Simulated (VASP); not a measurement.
Input of a VASP 6.6.1 run:

POSCAR

```
BP
1.0
   -0.0226900000      2.2690000000      2.2690000000
    2.2463100000      0.0000000000      2.2463100000
    2.2690000000      2.2690000000     -0.0226900000
B P
1 1
Direct
    0.0000000000      0.0000000000      0.0000000000
    0.7500000000      0.7500000000      0.7500000000
```

The input INCAR.step1:

```
PREC = Accurate
ENCUT = 520
ISMEAR = 0
SIGMA = 0.05
LREAL = F
LASPH = T
NELM = 100
NBANDS = 11
GGA = PE
ALGO = Normal
EDIFF = 1E-4
LWAVE = T
LCHARG = F
```

INCAR.step2

```
PREC = Accurate
ENCUT = 520
EDIFF = 1E-7
ISMEAR = 0
SIGMA = 0.05
LREAL = F
LASPH = T
NELM = 100
ALGO = Normal
ISIF = 2
LWAVE = F
LCHARG = F
METAGGA = R2SCAN
LMIXTAU = T
NBANDS = 11
ISTART = 1
```

The input KPOINTS:

```
Automatic mesh
0
Gamma
  10 10 10
```

Potentials or basis: VASP PAW PBE potentials, release 64 (B, P).

Command:

```bash
$ cat potpaw_PBE.64/B/POTCAR potpaw_PBE.64/P/POTCAR > POTCAR
$ cp INCAR.step1 INCAR
$ mpirun -np 1 vasp_std > vasp.out
$ cp INCAR.step2 INCAR
$ mpirun -np 1 vasp_std > vasp.out
```

Q: What does it give for the band gap on the k mesh?

A: 1.39 eV (least direct gap 3.40 eV).

Q: Estimate the largest force.

A: 0.135 eV/Å.

Q: What does it give for the pressure?

A: -0.6 GPa.

Forces in eV/Å, atoms in the order of the input:
```
B    0.000  0.135  0.000
P    0.000 -0.135  0.000
```

Caveat: the cell differs from its parent crystal (strain -0.0200 x Voigt [0, 0, 0, 0, 1, 0]); the PAW data sets were made with another functional, which shifts forces and pressure a little. A k mesh can miss the band edges.

The r2SCAN single point behind this (2 atoms in its input) needed 2.2 min of wall time on one MPI rank of Intel Xeon Platinum 8175M (Skylake/Cascade Lake). The host was shared, so the time is rough.
